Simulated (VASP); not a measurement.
# Mo (Fm-3m) in VASP: elastic constants with LDA+U

Aim: the elastic constants of Mo with LDA+U.

Program: VASP 6.6.1. These are calculated values, not measurements. Logs are shortened: lines on timing, memory, paths and dates and some standing lists are left out, and cuts for length are marked.

## (1) The cell of the first run

Symmetry: Fm-3m, No. 225, cubic system. Conventional cell: a = 4.030 Å, b = 4.030 Å, c = 4.030 Å, α = 90.00°, β = 90.00°, γ = 90.00°. Mo (site symmetry m-3m) has 12 Mo at 2.85 Å within 3.8 Å.

This isn't the form of Mo at room conditions, which is bcc.

## (2) Elastic constants, LDA+U

Contents of INCAR:

```
SYSTEM = Mo
ALGO     = Normal         ! electronic algorithm
EDIFF    = 1E-8           ! SCF threshold, eV
ENCUT    = 500            ! plane-wave cutoff, eV
GGA_COMPAT= .False.      
IBRION   = 6              ! ionic algorithm
ISIF     = 3              ! what is computed and relaxed
ISMEAR   = 0              ! smearing method
LASPH    = .True.         ! aspherical terms in the spheres
LCHARG   = .False.        ! write CHGCAR
LDAU     = .True.         ! DFT+U
LDAUJ    = 0            
LDAUL    = 2              ! shell
LDAUPRINT= 1            
LDAUTYPE = 2            
LDAUU    = 1              ! U, eV
LMAXMIX  = 4              ! l up to which the mixer works
LREAL    = .False.        ! projectors in reciprocal space
LWAVE    = .False.        ! write WAVECAR
NELM     = 200            ! most SCF steps
NFREE    = 2            
NSW      = 1              ! ionic steps
POTIM    = 0.015          ! step
PREC     = Accurate       ! precision mode
SIGMA    = 0.1            ! smearing width, eV
```

Contents of KPOINTS:

```
k-points
0
Gamma
  10 10 10
  0 0 0
```

Contents of POSCAR:

```
Mo
1.0
    0.0000000000      2.0150000000      2.0150000000
    2.0150000000      0.0000000000      2.0150000000
    2.0150000000      2.0150000000      0.0000000000
Mo
1
Direct
    0.0000000000      0.0000000000      0.0000000000
```

Potentials or basis: VASP PAW LDA potentials, release 64 (Mo_sv).

Command:

```bash
> cat potpaw_LDA.64/Mo_sv/POTCAR > POTCAR
> mpirun -np 1 vasp_std > vasp.out
```

OUTCAR:

```text
SYSTEM = Mo
   EDIFF = 1E-8
   ENCUT = 500
   IBRION = 6
   ISIF = 3
   ISMEAR = 0
   LASPH = .True.
   LREAL = .False.
   NELM = 200
   NFREE = 2
   NSW = 1
   POTIM = 0.015
   PREC = Accurate

 ion  position               nearest neighbor table
   1  0.000  0.000  0.000-

  LATTYP: Found a face centered cubic cell.
 ALAT       =     4.0300000000

  Lattice vectors:

 A1 = (   0.0000000000,   2.0150000000,   2.0150000000)
 A2 = (   2.0150000000,   0.0000000000,   2.0150000000)
 A3 = (   2.0150000000,   2.0150000000,   0.0000000000)

Analysis of symmetry for initial positions (statically):
=====================================================================
 Subroutine PRICEL returns:
 Original cell was already a primitive cell.

 Routine SETGRP: Setting up the symmetry group for a
 face centered cubic supercell.

 Subroutine GETGRP returns: Found 48 space group operations
 (whereof 48 operations were pure point group operations)
 out of a pool of 48 trial point group operations.

The static configuration has the point symmetry O_h .

Analysis of symmetry for dynamics (positions and initial velocities):
=====================================================================
 Subroutine PRICEL returns:
 Original cell was already a primitive cell.

 Routine SETGRP: Setting up the symmetry group for a
 face centered cubic supercell.

 Subroutine GETGRP returns: Found 48 space group operations
 (whereof 48 operations were pure point group operations)
 out of a pool of 48 trial point group operations.

The dynamic configuration has the point symmetry O_h .

 Subroutine INISYM returns: Found 48 space group operations
 (whereof 48 operations are pure point group operations),
 and found     1 'primitive' translations

----------------------------------------------------------------------------------------

                                     Primitive cell

  volume of cell :      16.3627

  direct lattice vectors                    reciprocal lattice vectors
     0.000000000  2.015000000  2.015000000    -0.248138958  0.248138958  0.248138958
     2.015000000  0.000000000  2.015000000     0.248138958 -0.248138958  0.248138958
     2.015000000  2.015000000  0.000000000     0.248138958  0.248138958 -0.248138958

  length of vectors
     2.849640328  2.849640328  2.849640328     0.429789282  0.429789282  0.429789282

  position of ions in fractional coordinates (direct lattice)
     0.000000000  0.000000000  0.000000000

  ion indices of the primitive-cell ions
   primitive index   ion index
                 1           1

----------------------------------------------------------------------------------------

 KPOINTS: k-points

Automatic generation of k-mesh.
 Grid dimensions read from file:
 generate k-points for:   10   10   10

 Generating k-lattice:

  Cartesian coordinates                     Fractional coordinates (reciprocal lattice)
    -0.024813896  0.024813896  0.024813896     0.100000000  0.000000000  0.000000000
     0.024813896 -0.024813896  0.024813896     0.000000000  0.100000000  0.000000000
     0.024813896  0.024813896 -0.024813896     0.000000000  0.000000000  0.100000000

[... 302 lines left out ...]
  0.0000 -0.0000 -0.0000  0.4394 -0.0000
 -0.0000  0.0000  0.0000 -0.0000  0.3266

 occupancies and eigenvectors

  o =  0.3266  v = -0.0000 -0.0000  0.9890  0.0000 -0.1481  0.0000  0.0000  0.0000  0.0000  0.0000      0.0000  0.0000  0.0000  0.0000  0.0000  0.0000  0.0000  0.0000  0.0000  0.0000
  o =  0.3266  v =  0.0000  0.0000  0.0000  0.0000  0.0000 -0.0000 -0.0000  0.9890  0.0000 -0.1481      0.0000  0.0000  0.0000  0.0000  0.0000  0.0000  0.0000  0.0000  0.0000  0.0000
  o =  0.3266  v =  0.0000 -0.0000  0.1481  0.0000  0.9890  0.0000  0.0000  0.0000  0.0000  0.0000      0.0000  0.0000  0.0000  0.0000  0.0000  0.0000  0.0000  0.0000  0.0000  0.0000
  o =  0.3266  v =  0.0000  0.0000  0.0000  0.0000  0.0000  0.0000 -0.0000  0.1481  0.0000  0.9890      0.0000  0.0000  0.0000  0.0000  0.0000  0.0000  0.0000  0.0000  0.0000  0.0000
  o =  0.4394  v =  0.0000  0.0000  0.0000  0.0000  0.0000 -0.7133  0.7008 -0.0000  0.0001 -0.0000      0.0000  0.0000  0.0000  0.0000  0.0000  0.0000  0.0000  0.0000  0.0000  0.0000
  o =  0.4394  v = -0.7133  0.7008 -0.0000  0.0001 -0.0000  0.0000  0.0000  0.0000  0.0000  0.0000      0.0000  0.0000  0.0000  0.0000  0.0000  0.0000  0.0000  0.0000  0.0000  0.0000
  o =  0.4394  v =  0.0000  0.0001  0.0000 -1.0000  0.0000  0.0000  0.0000  0.0000  0.0000  0.0000      0.0000  0.0000  0.0000  0.0000  0.0000  0.0000  0.0000  0.0000  0.0000  0.0000
  o =  0.4394  v =  0.0000  0.0000  0.0000  0.0000  0.0000  0.0000  0.0001  0.0000 -1.0000  0.0000      0.0000  0.0000  0.0000  0.0000  0.0000  0.0000  0.0000  0.0000  0.0000  0.0000
  o =  0.4394  v =  0.0000  0.0000  0.0000  0.0000  0.0000 -0.7008 -0.7133 -0.0000 -0.0001  0.0000      0.0000  0.0000  0.0000  0.0000  0.0000  0.0000  0.0000  0.0000  0.0000  0.0000
  o =  0.4394  v = -0.7008 -0.7133 -0.0000 -0.0001  0.0000  0.0000  0.0000  0.0000  0.0000  0.0000      0.0000  0.0000  0.0000  0.0000  0.0000  0.0000  0.0000  0.0000  0.0000  0.0000

--------------------------------------- Ionic step       15  -------------------------------------------

 number of electron      14.0000001 magnetization

 Free energy of the ion-electron system (eV)
  ---------------------------------------------------
  ext. energy  EPLUGINS =         0.00000000
  ---------------------------------------------------
  free energy    TOTEN  =       -10.47111387 eV

  energy without entropy =      -10.46265749  energy(sigma->0) =      -10.46688568

 E-fermi :  11.4258     XC(G=0): -13.3351

 val. band max:       11.4056399546   @ k =  -0.2000   0.1000   0.0000
 cond. band min:      11.4367404064   @ k =  -0.4000   0.2000   0.1000
 fundamental gap:      0.0311004518
 Fermi energy:        11.4257630302

 k-point     1 :       0.0000    0.0000    0.0000
  band No.  band energies     occupation
      1     -49.0560      2.00000
      2     -22.6161      2.00000
      3     -22.6161      2.00000
      4     -22.6161      2.00000
      5       4.6624      2.00000
      6      10.6892      2.00000
      7      10.6892      2.00000
      8      10.6892      2.00000
      9      13.3678      0.00000
     10      13.3678      0.00000
     11      24.4429      0.00000
[... 309 lines left out ...]
 k-point    24 :       0.4000    0.3000    0.0000
  band No.  band energies     occupation
      1     -48.8312      2.00000
      2     -23.5578      2.00000
      3     -22.9975      2.00000
      4     -22.9569      2.00000
      5       7.3506      2.00000
      6       7.9598      2.00000
      7      11.8934      0.00000
      8      13.5688      0.00000
      9      15.1311      0.00000
     10      15.2261      0.00000
     11      25.3253      0.00000

 [... further k-points ...]

------------------------ aborting loop because EDIFF is reached ----------------------------------------

  FORCE on cell =-STRESS in cart. coord.  units (eV):
  Direction    XX          YY          ZZ          XY          YZ          ZX
  --------------------------------------------------------------------------------------
  -------------------------------------------------------------------------------------
  Total       -1.4644438     -1.4644438     -1.4644438      0.0000000     -0.0000000      0.0000000
  in kB     -143.3930657   -143.3930657   -143.3930657      0.0000000     -0.0000000      0.0000000
  external PRESSURE =    -143.3930657 kB  Pullay stress =       0.0000000 kB
[... 16 lines left out ...]
  FREE ENERGIE OF THE ION-ELECTRON SYSTEM (eV)
  ---------------------------------------------------
  free  energy   TOTEN  =       -10.4711138678 eV

  energy  without entropy=      -10.4626574851  energy(sigma->0) =      -10.46688568

 INTERNAL STRAIN TENSORS FROM STRAINED CELLS
 ============================================

 INTERNAL STRAIN TENSOR FOR ION    1 for displacements in x,y,z  (eV/Angst):
          X           Y           Z          XY          YZ          ZX
  --------------------------------------------------------------------------------
  x     0.00000    -0.00000     0.00000     0.00000    -0.00000    -0.00000
  y     0.00000     0.00000     0.00000     0.00000     0.00000    -0.00000
  z     0.00000     0.00000     0.00000     0.00000     0.00000    -0.00000

 INTERNAL STRAIN TENSORS FROM DISPLACED ATOMS
 ============================================

 INTERNAL STRAIN TENSOR FOR ION    1 for displacements in x,y,z  (eV/Angst):
          X           Y           Z          XY          YZ          ZX
  --------------------------------------------------------------------------------
  x     0.00000     0.00000     0.00000     0.00000     0.00000     0.00000
  y     0.00000     0.00000     0.00000     0.00000     0.00000     0.00000
  z     0.00000     0.00000     0.00000     0.00000     0.00000     0.00000

 Eigenvectors and eigenvalues of the dynamical matrix
 ----------------------------------------------------

   1 f  =    0.000000 THz     0.000000 2PiTHz    0.000000 cm-1     0.000000 meV
             X         Y         Z           dx          dy          dz
      0.000000  0.000000  0.000000     0.990992   -0.133918    0.000000

   2 f  =    0.000000 THz     0.000000 2PiTHz    0.000000 cm-1     0.000000 meV
             X         Y         Z           dx          dy          dz
      0.000000  0.000000  0.000000     0.000000    0.000000    1.000000

   3 f  =    0.000000 THz     0.000000 2PiTHz    0.000000 cm-1     0.000000 meV
             X         Y         Z           dx          dy          dz
      0.000000  0.000000  0.000000    -0.133918   -0.990992    0.000000

--------------------------------------------------------------------------------------------------------

 ELASTIC MODULI CONTR FROM IONIC RELAXATION (kBar)
 Direction    XX          YY          ZZ          XY          YZ          ZX
 --------------------------------------------------------------------------------
 XX           0.0000      0.0000      0.0000      0.0000      0.0000      0.0000
 YY           0.0000      0.0000      0.0000      0.0000      0.0000      0.0000
 ZZ           0.0000      0.0000      0.0000      0.0000      0.0000      0.0000
 XY           0.0000      0.0000      0.0000      0.0000      0.0000      0.0000
 YZ           0.0000      0.0000      0.0000      0.0000      0.0000      0.0000
 ZX           0.0000      0.0000      0.0000      0.0000      0.0000      0.0000
 --------------------------------------------------------------------------------

 TOTAL ELASTIC MODULI (kBar)
 Direction    XX          YY          ZZ          XY          YZ          ZX
 --------------------------------------------------------------------------------
 XX         549.7563   3036.2142   3036.2142      0.0000     -0.0000     -0.0000
 YY        3036.2142    549.7563   3036.2142     -0.0000     -0.0000      0.0000
 ZZ        3036.2142   3036.2142    549.7563     -0.0000      0.0000      0.0000
 XY           0.0000     -0.0000     -0.0000    -60.2825      0.0000      0.0000
 YZ          -0.0000     -0.0000      0.0000      0.0000    -60.2825      0.0000
 ZX          -0.0000      0.0000      0.0000      0.0000      0.0000    -60.2825
 --------------------------------------------------------------------------------
```

It took 7.5 min on 1 thread of AMD EPYC 7R43 (Zen 3), shared host; peak memory 0.18 GiB.

What came out:

```yaml
Elastic_constants_C11_C12_C44: 41, 289, -6 GPa
Voigt_bulk_modulus: 206 GPa
```

Elastic tensor in Voigt notation (GPa, in the Cartesian axes of the cell as first typed):
```
 41 289 289   0   0   0
289  41 289   0   0   0
289 289  41   0   0   0
  0   0   0  -6   0   0
  0   0   0   0  -6   0
  0   0   0   0   0  -6
```

Eigenvalues of the final occupation matrices:
| site | spin | trace | eigenvalues |
| --- | --- | --- | --- |
| site 1 d | 1 | 1.97 | 0.33 0.33 0.44 0.44 0.44 |
| site 1 d | 2 | 1.97 | 0.33 0.33 0.44 0.44 0.44 |

Clamped-ion elastic tensor (GPa):
```
 41 289 289   0   0   0
289  41 289   0   0   0
289 289  41   0   0   0
  0   0   0  -6   0   0
  0   0   0   0  -6   0
  0   0   0   0   0  -6
```

Pressure term: the cell is under a tension of 14.3 GPa (a pressure of −14.3 GPa), the mean of the first three numbers on OUTCAR's first "in kB" line. That line isn't among those quoted here. By the convention of its IBRION = 6 tables, VASP leaves the pressure out of the nine constants of the upper-left block (C11, C12, …, C33). The slopes of stress against strain, which give the moduli and decide stability, include it. So 14.3 GPa was taken from those nine, and the others, such as C44, are unchanged. That makes C11 41 GPa in place of 55, and the Voigt bulk modulus 206 GPa in place of 221. The table in the OUTCAR excerpt is as VASP printed it.

Caveat: the cell is under stress, which shifts elastic constants; the elastic tensor has a negative eigenvalue, so either the cell is unstable as it stands or the mesh is too thin; the U is typed as a test and isn't derived for this compound.
